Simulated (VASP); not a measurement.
# ZrO2 (w.b) (Fm-3m) in VASP: single point with PBE

Aim: the single point of ZrO2 (w.b) with PBE.

Everything below comes from runs of VASP 6.6.1. Logs are shortened: lines on timing, memory, paths and dates and some standing lists are left out, and cuts for length are marked.

## 1. The cell of the first run

It takes space group Fm-3m (No. 225, cubic). The conventional cell has a = 5.116 Å, b = 5.116 Å, c = 5.116 Å, α = 90.00°, β = 90.00°, γ = 90.00°. Within 2.9 Å of Zr (site symmetry m-3m) lie 8 O at 2.22 Å. Within 2.9 Å of O (site symmetry -43m) lie 4 Zr at 2.22 Å and 6 O at 2.56 Å.

## 2. Single point, PBE

The input, INCAR:

```
SYSTEM = ZrO2
  ALGO = Normal
  EDIFF = 1E-6
  ENCUT = 600
  GGA = PE
  GGA_COMPAT = .FALSE.
  ISIF = 2
  ISMEAR = 0
  LASPH = .TRUE.
  LCHARG = .FALSE.
  LREAL = .FALSE.
  LWAVE = .FALSE.
  NBANDS = 19
  NELM = 120
  PREC = Accurate
  SIGMA = 0.02
```

The input, KPOINTS:

```
k-points
0
G
  8 8 8
  0 0 0
```

The input, POSCAR:

```
ZrO2
1.0
    0.0000000000      2.5579377228      2.5579377228
    2.5579377228      0.0000000000      2.5579377228
    2.5579377228      2.5579377228      0.0000000000
Zr O
1 2
Direct
    0.0000000000      0.0000000000      0.0000000000
    0.2500000000      0.2500000000      0.2500000000
    0.7500000000      0.7500000000      0.7500000000
```

Potentials or basis: VASP PAW PBE potentials, release 64 (Zr_sv, O).

Launch:

```bash
cat potpaw_PBE.64/Zr_sv/POTCAR potpaw_PBE.64/O/POTCAR > POTCAR
mpirun -np 1 vasp_std > vasp.out
```

OUTCAR:

```text
SYSTEM = ZrO2
   EDIFF = 1E-6
   ENCUT = 600
   GGA = PE
   ISIF = 2
   ISMEAR = 0
   LASPH = .TRUE.
   LREAL = .FALSE.
   NELM = 120
   PREC = Accurate

 ion  position               nearest neighbor table
   1  0.000  0.000  0.000-   3 2.22   3 2.22   3 2.22   2 2.22   3 2.22   2 2.22   2 2.22   2 2.22

   2  0.250  0.250  0.250-   1 2.22   1 2.22   1 2.22   1 2.22
   3  0.750  0.750  0.750-   1 2.22   1 2.22   1 2.22   1 2.22

  LATTYP: Found a face centered cubic cell.
 ALAT       =     5.1158754456

  Lattice vectors:

 A1 = (   0.0000000000,   2.5579377228,   2.5579377228)
 A2 = (   2.5579377228,   0.0000000000,   2.5579377228)
 A3 = (   2.5579377228,   2.5579377228,   0.0000000000)

Analysis of symmetry for initial positions (statically):
=====================================================================
 Subroutine PRICEL returns:
 Original cell was already a primitive cell.

 Routine SETGRP: Setting up the symmetry group for a
 face centered cubic supercell.

 Subroutine GETGRP returns: Found 48 space group operations
 (whereof 48 operations were pure point group operations)
 out of a pool of 48 trial point group operations.

The static configuration has the point symmetry O_h .

Analysis of symmetry for dynamics (positions and initial velocities):
=====================================================================
 Subroutine PRICEL returns:
 Original cell was already a primitive cell.

 Routine SETGRP: Setting up the symmetry group for a
 face centered cubic supercell.

 Subroutine GETGRP returns: Found 48 space group operations
 (whereof 48 operations were pure point group operations)
 out of a pool of 48 trial point group operations.

The dynamic configuration has the point symmetry O_h .

 Subroutine INISYM returns: Found 48 space group operations
 (whereof 48 operations are pure point group operations),
 and found     1 'primitive' translations

----------------------------------------------------------------------------------------

                                     Primitive cell

  volume of cell :      33.4734

  direct lattice vectors                    reciprocal lattice vectors
     0.000000000  2.557937723  2.557937723    -0.195469966  0.195469966  0.195469966
     2.557937723  0.000000000  2.557937723     0.195469966 -0.195469966  0.195469966
     2.557937723  2.557937723  0.000000000     0.195469966  0.195469966 -0.195469966

  length of vectors
     3.617470219  3.617470219  3.617470219     0.338563913  0.338563913  0.338563913

  position of ions in fractional coordinates (direct lattice)
     0.000000000  0.000000000  0.000000000
     0.250000000  0.250000000  0.250000000
     0.750000000  0.750000000  0.750000000

  ion indices of the primitive-cell ions
   primitive index   ion index
                 1           1
                 2           2
                 3           3

----------------------------------------------------------------------------------------

 KPOINTS: k-points

Automatic generation of k-mesh.
 Grid dimensions read from file:
 generate k-points for:    8    8    8

 Generating k-lattice:

  Cartesian coordinates                     Fractional coordinates (reciprocal lattice)
    -0.024433746  0.024433746  0.024433746     0.125000000  0.000000000  0.000000000
     0.024433746 -0.024433746  0.024433746     0.000000000  0.125000000  0.000000000
     0.024433746  0.024433746 -0.024433746     0.000000000  0.000000000  0.125000000

  Length of vectors
     0.042320489  0.042320489  0.042320489

  Shift w.r.t. Gamma in fractional coordinates (k-lattice)
     0.000000000  0.000000000  0.000000000

 Subroutine IBZKPT returns following result:
 ===========================================

 Found     29 irreducible k-points:

 Following reciprocal coordinates:
            Coordinates               Weight
  0.000000  0.000000  0.000000      1.000000
  0.125000  0.000000  0.000000      8.000000
  0.250000  0.000000  0.000000      8.000000
  0.375000  0.000000  0.000000      8.000000
  0.500000  0.000000  0.000000      4.000000
  0.125000  0.125000  0.000000      6.000000
[... 16 lines left out ...]
  0.500000  0.250000  0.125000     48.000000
 -0.375000  0.250000  0.125000     24.000000
 [... further k-points ...]
   k-points           NKPTS =     29   k-points in BZ     NKDIM =     29   number of bands    NBANDS=     19
   number of dos      NEDOS =    301   number of ions     NIONS =      3
   total plane-waves  NPLWV =  27000
   dimension x,y,z NGX =    30 NGY =   30 NGZ =   30
   dimension x,y,z NGXF=    60 NGYF=   60 NGZF=   60
   ions per type =               1   2
   NGX,Y,Z   is equivalent  to a cutoff of  13.79, 13.79, 13.79 a.u.
   NGXF,Y,Z  is equivalent  to a cutoff of  27.57, 27.57, 27.57 a.u.
 SYSTEM =  ZrO2
   PREC   = accura    normal or accurate (medium, high low for compatibility)
   ISTART =      0    job   : 0-new  1-cont  2-samecut
   ICHARG =      2    charge: 1-file 2-atom 10-const
   ISPIN  =      1    spin polarized calculation?
   LNONCOLLINEAR =      F non collinear calculations
   LSORBIT =      F    spin-orbit coupling
   LASPH  =      T    aspherical Exc in radial PAW
   ENCUT  =  600.0 eV  44.10 Ry    6.64 a.u.   7.22  7.22  7.22*2*pi/ulx,y,z
   NELM   =    120;   NELMIN=  2; NELMDL= -5     # of ELM steps
   EDIFF  = 0.1E-05   stopping-criterion for ELM
   LREAL  =      F    real-space projection
   EDIFFG = 0.1E-04   stopping-criterion for IOM
   NSW    =      0    number of steps for IOM
   IBRION =     -1    ionic relax: 0-MD 1-quasi-New 2-CG
   NFREE  =      0    steps in history (QN), initial steepest desc. (CG)
   ISIF   =      2    stress and relaxation
   ISYM   =      2    0-nonsym 1-usesym 2-fastsym
   POTIM  = 0.5000    time-step for ionic-motion
   TEBEG  =    0.0;   TEEND  =   0.0 temperature during run
   PSTRESS=    0.0 pullay stress
   NELECT =      24.0000    total number of electrons
   NUPDOWN=      -1.0000    fix difference up-down
   EMIN   =  10.00;   EMAX   =-10.00  energy-range for DOS
   EFERMI =   0.00;   METHOD = LEGACY
   ISMEAR =     0;   SIGMA  =   0.02  broadening in eV -4-tet -1-fermi 0-gaus
   EFERMI_NEDOS =   21; number of points for ismear=-14 and -15
   IALGO  =     38    algorithm
   IMIX   =      4    mixing-type and parameters
     AMIX     =   0.40;   BMIX     =  1.00
     AMIX_MAG =   1.60;   BMIX_MAG =  1.00
  volume/ion in A,a.u.               =      11.16        75.30
  Fermi-wavevector in a.u.,A,eV,Ry     =   1.465251  2.768922 29.211160  2.146960
  Thomas-Fermi vector in A             =   2.581130
   LORBIT       =      0    0 simple, 1 ext, 2 COOP (PROOUT), +10 PAW based schemes
   GGA     = PE    functional components
   LHFCALC =     F    Hartree Fock is set to
   AEXX    =    0.0000 exact exchange contribution
   IVDW    =     0    specifies the selected vdW correction
   LEPSILON=     F    determine dielectric tensor
   LRPA    =     F    only Hartree local field effects (RPA)
 non-spin polarized calculation
 Gauss-broadening in eV      SIGMA  =   0.02
  energy-cutoff  :      600.00
  volume of cell :       33.47
 maximum number of plane-waves:      1139
 NGX is ok and might be reduce to    30
   NGX = 15   NGY = 15   NGZ = 15

 number of electron      23.9999994 magnetization

 Free energy of the ion-electron system (eV)
  ---------------------------------------------------
  ext. energy  EPLUGINS =         0.00000000
  ---------------------------------------------------
  free energy    TOTEN  =       -28.57332249 eV

  energy without entropy =      -28.57332249  energy(sigma->0) =      -28.57332249

 E-fermi :   7.1432     XC(G=0): -11.7009

 val. band max:        7.0504782455   @ k =   0.5000   0.5000   0.0000
 cond. band min:      10.3623148674   @ k =   0.0000   0.0000   0.0000
 fundamental gap:      3.3118366219
 Fermi energy:         7.1432042178

 k-point     1 :       0.0000    0.0000    0.0000
  band No.  band energies     occupation
      1     -41.1094      2.00000
      2     -18.9277      2.00000
      3     -18.9277      2.00000
      4     -18.9277      2.00000
      5     -11.0726      2.00000
      6      -8.5716      2.00000
[... 11 lines left out ...]
     18      16.2344      0.00000
     19      21.3137      0.00000

 k-point     2 :       0.1250    0.0000    0.0000
  band No.  band energies     occupation
      1     -41.1032      2.00000
      2     -19.0308      2.00000
      3     -18.9373      2.00000
      4     -18.9373      2.00000
      5     -10.8653      2.00000
      6      -8.7220      2.00000
[... 11 lines left out ...]
     18      16.0146      0.00000
     19      20.9626      0.00000

 k-point     3 :       0.2500    0.0000    0.0000
  band No.  band energies     occupation
      1     -41.0880      2.00000
      2     -19.2643      2.00000
      3     -18.9606      2.00000
      4     -18.9606      2.00000
      5     -10.4145      2.00000
      6      -8.9968      2.00000
[... 11 lines left out ...]
     18      15.9963      0.00000
     19      20.2562      0.00000

 k-point     4 :       0.3750    0.0000    0.0000
  band No.  band energies     occupation
      1     -41.0727      2.00000
      2     -19.4797      2.00000
      3     -18.9836      2.00000
      4     -18.9836      2.00000
      5     -10.1438      2.00000
      6      -9.0403      2.00000
[... 407 lines left out ...]
     18      16.6782      0.00000
     19      21.0148      0.00000

 k-point    23 :       0.5000    0.2500    0.1250
  band No.  band energies     occupation
      1     -41.0643      2.00000
      2     -19.4393      2.00000
      3     -19.1483      2.00000
      4     -19.0173      2.00000
      5      -9.7462      2.00000
      6      -9.2773      2.00000
[... 11 lines left out ...]
     18      17.5118      0.00000
     19      21.1580      0.00000

 k-point    24 :      -0.3750    0.2500    0.1250
  band No.  band energies     occupation
      1     -41.0592      2.00000
      2     -19.4776      2.00000
      3     -19.1838      2.00000
      4     -19.0302      2.00000
      5      -9.7518      2.00000
      6      -9.1686      2.00000
[... 11 lines left out ...]
     18      17.6358      0.00000
     19      21.3972      0.00000

 [... further k-points ...]

------------------------ aborting loop because EDIFF is reached ----------------------------------------

  FORCE on cell =-STRESS in cart. coord.  units (eV):
  Direction    XX          YY          ZZ          XY          YZ          ZX
  --------------------------------------------------------------------------------------
  -------------------------------------------------------------------------------------
  Total        0.0143512      0.0143512      0.0143512      0.0000000      0.0000000      0.0000000
  in kB        0.6869078      0.6869078      0.6869078      0.0000000      0.0000000      0.0000000
  external PRESSURE =       0.6869078 kB  Pullay stress =       0.0000000 kB

 VOLUME and BASIS-vectors are now :
 -----------------------------------------------------------------------------
  energy-cutoff  :      600.00
  volume of cell :       33.47
      direct lattice vectors                 reciprocal lattice vectors
     0.000000000  2.557937723  2.557937723    -0.195469966  0.195469966  0.195469966
     2.557937723  0.000000000  2.557937723     0.195469966 -0.195469966  0.195469966
     2.557937723  2.557937723  0.000000000     0.195469966  0.195469966 -0.195469966

 POSITION                                       TOTAL-FORCE (eV/Angst)
 -----------------------------------------------------------------------------------
      0.00000      0.00000      0.00000         0.000000      0.000000     -0.000000
      1.27897      1.27897      1.27897         0.000000      0.000000     -0.000000
      3.83691      3.83691      3.83691        -0.000000     -0.000000      0.000000
 -----------------------------------------------------------------------------------
    total drift:                                0.000000     -0.000000      0.000000

  FREE ENERGIE OF THE ION-ELECTRON SYSTEM (eV)
  ---------------------------------------------------
  free  energy   TOTEN  =       -28.5733224924 eV

  energy  without entropy=      -28.5733224924  energy(sigma->0) =      -28.57332249
```

Run time: 62 s. Hardware: 1 thread of Intel Xeon 8259CL, shared host; peak memory 0.18 GiB.

What came out:

| Property | Result |
| --- | --- |
| Free energy | -28.5733 eV |
| Pressure | 0.1 GPa |
| Band gap on the k mesh | 3.31 eV, indirect (least direct gap 3.74 eV) |
